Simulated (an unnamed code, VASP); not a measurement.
**One calculation of CdTe, two programs**

```xyz
2
Lattice="0.0171 3.3256 3.2877 3.3256 0.0171 3.2877 3.3427 3.3427 0.0000" Properties=species:S:1:pos:R:3 pbc="T T T"
Cd    0.0000    0.0000    0.0061
Te    1.6713    1.6713    1.6378
```

Change from the starting cell: strained cell.

Alike in both runs: functional PBE; k mesh 8 × 8 × 8; occupations gaussian, width 0.02 eV; no spin polarisation.

The unnamed code relaxed the structure, and its values are those at the end. VASP's run is a single point on that final structure, the one shown.

```csv
,VASP,unnamed code
version,VASP 6.6.1,unnamed code
potentials or method,"VASP PAW PBE potentials, release 64 (Cd, Te), cutoff 500 eV","scalar-relativistic, plane waves, PAW"
valence electrons in the cell,18,36
```

VASP gave:

| Property | Result |
| --- | --- |
| gap on the k mesh at the Fermi level (eV) | 0.55 |
| least direct gap on the mesh (eV) | 0.55 |
| pressure (GPa) | 0.0 |

**Question.** Which values does the unnamed code return?

**Answer.** gap on the k mesh at the Fermi level (eV): 0.55; least direct gap on the mesh (eV): 0.55; pressure (GPa): -0.1.

With one functional, cell and mesh, what is left measures potentials, basis and numerics. VASP's potentials hold 18 valence electrons a cell and the unnamed code's 36, so a difference there can come from the potentials and not from the codes. The unnamed code's warnings: stress scf threshold loose.

Neither program's run includes spin-orbit coupling.

Cost of the runs:

|  | unnamed code | VASP |
| --- | --- | --- |
| wall time | 6.2 s | not given |
| run on | 4 threads | 1 core |
| processor | Intel Xeon Platinum 8259CL (Skylake/Cascade Lake) | Intel Xeon 8259CL |
| launch command | `dft run input.yaml --threads 4 --pin off --max-ram 8192MiB --backend cpu --events-out ev --progress --plain --runs-dir out` | `mpirun -np 1 vasp_std > vasp.out` |

Each run was timed once on a host shared with other jobs, which can slow it. The unnamed code's time covers its whole relaxation, of 2 steps. The unnamed code was a development build.
